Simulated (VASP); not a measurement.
Runs of VASP 6.6.1 on CrB. The structure is cubic, space group Fm-3m (No. 225). The conventional cell has a = 4.159 Å, b = 4.159 Å, c = 4.159 Å, α = 90.00°, β = 90.00°, γ = 90.00°. Cr (site symmetry m-3m) has 6 B at 2.08 Å within 2.8 Å. B (site symmetry m-3m) has 6 Cr at 2.08 Å within 2.8 Å. 

| fixed moment (μB) | pressure (GPa) | moment (μB) |
| --- | --- | --- |
| 0.8 | (a) | 0.80 |
| 3.8 | 66.4 | 3.80 |
| 4.5 | 89.4 | 4.50 |
| 3.0 | 43.3 | 3.00 |
| 1.5 | (b) | 1.50 |

Alike in all rows: task single point; level PBE; potentials or basis VASP PAW PBE potentials, release 64 (Cr_pv, B); spin collinear, ferromagnetic start; cell as given; k mesh 9 × 9 × 9; cutoff (eV) 500; smearing fermi-dirac 0.05 eV.

Task: Fill in the values left out.

Result: (a) 3.3; (b) 12.2.

Caveats: the cell stands under pressure; the total moment is fixed, so each spin has its own Fermi level and the state may be an excited one; a cell with one magnetic atom can't hold antiferromagnetic order, which such compounds often take.

Run times: 5 timed runs behind this (PBE single point; inputs of 2 atoms) took 18 to 46 s of wall time each (median 23 s), on one MPI rank of Intel Xeon (Emerald Rapids) or Intel Xeon 8481C. Launch command: `mpirun -np 1 vasp_std > vasp.out`. The hosts were shared with other jobs, which can slow a run.
